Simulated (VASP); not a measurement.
# InSb (F-43m) in VASP: notebook, part 2 of 2

VASP 6.6.1.

### Step 4. Single point, PBEsol

Contents of INCAR:

```
SYSTEM = InSb
PREC     = Accurate       ! precision mode
ENCUT    = 500            ! plane-wave cutoff, eV
EDIFF    = 1E-6           ! SCF threshold, eV
ISMEAR   = 0              ! smearing method
SIGMA    = 0.01           ! smearing width, eV
LREAL    = .False.        ! projectors in reciprocal space
LASPH    = .True.         ! aspherical terms in the spheres
NELM     = 120            ! most SCF steps
ALGO     = Normal         ! electronic algorithm
ISIF     = 2              ! what is computed and relaxed
LWAVE    = .False.        ! write WAVECAR
LCHARG   = .False.        ! write CHGCAR
GGA      = PS             ! functional
NBANDS   = 16             ! bands
GGA_COMPAT= .False.
```

Contents of KPOINTS:

```
regular mesh
0
Gamma
  10 10 10
  0 0 0
```

Contents of POSCAR:

```
InSb
1.0
    0.0000000000      3.2599850297      3.2599850297
    3.2599850297      0.0000000000      3.2599850297
    3.2599850297      3.2599850297      0.0000000000
In Sb
1 1
Direct
    0.0000000000      0.0000000000      0.0000000000
    0.2500000000      0.2500000000      0.2500000000
```

Potentials or basis: VASP PAW PBE potentials, release 64 (In_d, Sb).

Command:

```sh
cat potpaw_PBE.64/In_d/POTCAR potpaw_PBE.64/Sb/POTCAR > POTCAR
mpirun -np 1 vasp_std > vasp.out
```

OUTCAR:

```text
SYSTEM = InSb
   PREC = Accurate
   ENCUT = 500
   EDIFF = 1E-6
   ISMEAR = 0
   LREAL = .False.
   LASPH = .True.
   NELM = 120
   ISIF = 2
   GGA = PS

 ion  position               nearest neighbor table
   1  0.000  0.000  0.000-   2 2.82   2 2.82   2 2.82   2 2.82
   2  0.250  0.250  0.250-   1 2.82   1 2.82   1 2.82   1 2.82

  LATTYP: Found a face centered cubic cell.
 ALAT       =     6.5199700594

  Lattice vectors:

 A1 = (   0.0000000000,   3.2599850297,   3.2599850297)
 A2 = (   3.2599850297,   0.0000000000,   3.2599850297)
 A3 = (   3.2599850297,   3.2599850297,   0.0000000000)

Analysis of symmetry for initial positions (statically):
=====================================================================
 Subroutine PRICEL returns:
 Original cell was already a primitive cell.

 Routine SETGRP: Setting up the symmetry group for a
 face centered cubic supercell.

 Subroutine GETGRP returns: Found 24 space group operations
 (whereof 24 operations were pure point group operations)
 out of a pool of 48 trial point group operations.

The static configuration has the point symmetry T_d .

Analysis of symmetry for dynamics (positions and initial velocities):
=====================================================================
 Subroutine PRICEL returns:
 Original cell was already a primitive cell.

 Routine SETGRP: Setting up the symmetry group for a
 face centered cubic supercell.

 Subroutine GETGRP returns: Found 24 space group operations
 (whereof 24 operations were pure point group operations)
 out of a pool of 48 trial point group operations.

The dynamic configuration has the point symmetry T_d .

 Subroutine INISYM returns: Found 24 space group operations
 (whereof 24 operations are pure point group operations),
 and found     1 'primitive' translations

----------------------------------------------------------------------------------------

[... 111 lines left out ...]
     AMIX     =   0.40;   BMIX     =  1.00
     AMIX_MAG =   1.60;   BMIX_MAG =  1.00
  volume/ion in A,a.u.               =      34.65       233.80
  Fermi-wavevector in a.u.,A,eV,Ry     =   1.044576  1.973962 14.845849  1.091139
  Thomas-Fermi vector in A             =   2.179335
   LORBIT       =      0    0 simple, 1 ext, 2 COOP (PROOUT), +10 PAW based schemes
   GGA     = PS    functional components
   LHFCALC =     F    Hartree Fock is set to
   AEXX    =    0.0000 exact exchange contribution
   IVDW    =     0    specifies the selected vdW correction
   LEPSILON=     F    determine dielectric tensor
   LRPA    =     F    only Hartree local field effects (RPA)
 non-spin polarized calculation
 Gauss-broadening in eV      SIGMA  =   0.01
  energy-cutoff  :      500.00
  volume of cell :       69.29
 maximum number of plane-waves:      1807
 NGX is ok and might be reduce to    36

 number of electron      17.9999994 magnetization

 Free energy of the ion-electron system (eV)
  ---------------------------------------------------
  ext. energy  EPLUGINS =         0.00000000
  ---------------------------------------------------
  free energy    TOTEN  =        -7.69958686 eV

  energy without entropy =       -7.69957143  energy(sigma->0) =       -7.69957915

 E-fermi :   4.7674     XC(G=0):  -8.7887

 val. band max:        4.7644018063   @ k =   0.0000   0.0000   0.0000
 cond. band min:       5.2035953197   @ k =   0.5000   0.0000   0.0000
 fundamental gap:      0.4391935134
 Fermi energy:         4.7674474198

 k-point     1 :       0.0000    0.0000    0.0000
  band No.  band energies     occupation
      1      -9.7365      2.00000
      2      -9.7365      2.00000
      3      -9.7365      2.00000
      4      -9.6552      2.00000
      5      -9.6552      2.00000
      6      -5.8658      2.00000
[... 433 lines left out ...]
      3      -9.7043      2.00000
      4      -9.6680      2.00000
      5      -9.6487      2.00000
      6      -4.5351      2.00000
[... 8 lines left out ...]
     15      14.3338      0.00000
     16      14.6684      0.00000

 [... further k-points ...]

------------------------ aborting loop because EDIFF is reached ----------------------------------------

  FORCE on cell =-STRESS in cart. coord.  units (eV):
  Direction    XX          YY          ZZ          XY          YZ          ZX
  --------------------------------------------------------------------------------------
  -------------------------------------------------------------------------------------
  Total        0.0012851      0.0012851      0.0012851      0.0000000      0.0000000     -0.0000000
  in kB        0.0297137      0.0297137      0.0297137      0.0000000      0.0000000     -0.0000000
  external PRESSURE =       0.0297137 kB  Pullay stress =       0.0000000 kB

 VOLUME and BASIS-vectors are now :
 -----------------------------------------------------------------------------
  energy-cutoff  :      500.00
  volume of cell :       69.29
      direct lattice vectors                 reciprocal lattice vectors
     0.000000000  3.259985030  3.259985030    -0.153374937  0.153374937  0.153374937
     3.259985030  0.000000000  3.259985030     0.153374937 -0.153374937  0.153374937
     3.259985030  3.259985030  0.000000000     0.153374937  0.153374937 -0.153374937

 POSITION                                       TOTAL-FORCE (eV/Angst)
 -----------------------------------------------------------------------------------
      0.00000      0.00000      0.00000        -0.000000     -0.000000     -0.000000
      1.62999      1.62999      1.62999         0.000000      0.000000      0.000000
 -----------------------------------------------------------------------------------
    total drift:                                0.000000      0.000000      0.000000

  FREE ENERGIE OF THE ION-ELECTRON SYSTEM (eV)
  ---------------------------------------------------
  free  energy   TOTEN  =        -7.6995868597 eV

  energy  without entropy=       -7.6995714334  energy(sigma->0) =       -7.69957915
```

Wall time 46 s (1 thread of Intel Xeon 8481C, shared host); peak memory 0.23 GiB.

What came out:

```yaml
Free_energy: -7.6996 eV
Pressure: 0.0 GPa
Band_gap_on_the_k_mesh: zero (filled and empty bands touch)
```

Levels at points of the mesh, in eV from the Fermi level:
```csv
k point,band 7,band 8,band 9,band 10,band 11,band 12
"(0.00, 0.00, 0.00)",-0.37,0.00,0.00,0.00,2.93,2.93
"(0.50, 0.00, 0.00)",-5.57,-0.99,-0.99,0.44,3.77,3.77
"(0.50, 0.50, 0.00)",-5.87,-2.22,-2.22,1.27,1.29,8.01
```

Caveat: semilocal functionals underestimate gaps, and a narrow one can read as zero; the PAW data sets were made with another functional, which shifts forces and pressure a little; spin-orbit coupling is left out, which moves the levels of the heavy elements.

The gap in the log of VASP goes by the Fermi energy; the results here count the filled bands.